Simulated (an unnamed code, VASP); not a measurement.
**One calculation of Re, two programs**

The input INCAR:

```
SYSTEM = Re
PREC = Accurate
ENCUT = 520
EDIFF = 1E-6
ISMEAR = 0
SIGMA = 0.15
LREAL = .False.
LASPH = .True.
NELM = 80
ALGO = Fast
ISIF = 2
LWAVE = .False.
LCHARG = .False.
NBANDS = 14
```

KPOINTS

```
regular mesh
0
Gamma
  21 21 12
  0 0 0
```

The input POSCAR:

```
Re
1.0
    2.8897765155      0.0000000000      0.0000000000
   -1.4448882578      2.2870832339      0.0000000000
    0.0000000000      0.0000000000      4.4735766300
Re
2
Direct
    0.3333333333      0.6666666667      0.2500000000
    0.6666666667      0.3333333333      0.7500000000
```

Input for the unnamed code:

```yaml
crystal:
  lattice:
    - [2.8897765155, 0.0, 0.0]
    - [-1.4448882578, 2.2870832339, 0.0]
    - [0.0, 0.0, 4.47357663]
  atoms:
    - { symbol: Re, position: [0.3333333333, 0.6666666667, 0.25] }
    - { symbol: Re, position: [0.6666666667, 0.3333333333, 0.75] }
basis:
  ecutwfc: 420
kpoints:
  mp_grid: { grid: [21, 21, 12] }
hamiltonian:
  xc: lda
scf:
  occupations: { method: gaussian, width: 0.15 }
output:
  forces: true
  stress: true
  eigenvalues: true
```

Change from the starting cell: strain +0.0450 x Voigt [1, -1, 0, 0, 0, 0], atoms carried along.

Alike in both runs: task single point; functional LDA; k mesh 21 × 21 × 12; occupations gaussian, width 0.15 eV; no spin polarisation.

```csv
,VASP,unnamed code
version,VASP 6.6.1,unnamed code
potentials or method,"VASP PAW LDA potentials, release 64 (Re)","scalar-relativistic, plane waves, PAW"
plane-wave cutoff (eV),520,420
valence electrons in the cell,14,30
```

```csv
,VASP,unnamed code,unnamed code less VASP
gap on the k mesh at the Fermi level (eV),none,none,-
pressure (GPa),-8.7,-9.8,-1.12
"traceless stress, the component that is largest in VASP (GPa)",14.40,14.35,-0.047
rms of the force components (eV/Å),0.139,0.140,+0.0014
```

LDA's correlation is that of Perdew and Zunger in VASP and of Perdew and Wang (1992) in the unnamed code. Atom by atom the forces differ by 0.001 eV/Å (rms over components). A gap of «none» marks a metal or a gap that the smearing closes. VASP's potentials hold 14 valence electrons a cell and the unnamed code's 30, so a difference there can come from the potentials and not from the codes.

Neither program's run includes spin-orbit coupling.
